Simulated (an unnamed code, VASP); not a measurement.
**LiCl in VASP and in the unnamed code**

```
CELL_PARAMETERS angstrom
0.00000 2.56477 2.56477
2.56477 0.00000 2.56477
2.56477 2.56477 0.00000
ATOMIC_POSITIONS crystal
Cl 0.50000 0.50000 0.50000
Li 0.00000 0.00000 0.00000
```

Alike in both runs: task relaxation of cell and atoms; functional RPBE; dispersion D3(BJ); k mesh 9 × 9 × 9; occupations fermi-dirac, width 0.05 eV; no spin polarisation.

|  | VASP | unnamed code |
| --- | --- | --- |
| version | VASP 6.6.1 | unnamed code |
| potentials or method | VASP PAW PBE potentials, release 64 (Cl, Li_sv), cutoff 750 eV | all-electron LAPW, scalar-relativistic |

```tsv
	VASP	unnamed code	unnamed code less VASP
relaxed volume (Å³/atom)	13.38	13.49	+0.108
relaxed cell length with the largest relative difference (Å)	3.357	3.366	+0.0090
```

VASP's potentials were made for PBE, not for RPBE. The unnamed code ran all-electron here, and VASP with PAW potentials.

Noted on VASP's run: the volume moved by over 15 %. Noted on the unnamed code's run: the volume moved by over 15 %.

Run times:

- unnamed code: 7.9 s of wall time on 1 thread of an Arm Neoverse V2, started by `dft run input.yaml --threads 1 --pin off --max-ram 3072MiB --backend cpu --events-out ev --progress --plain --runs-dir out`.

Each time is that of a single run on a host shared with other jobs, which can slow it. The unnamed code's time covers its whole relaxation, of 6 steps. The unnamed code was a development build.
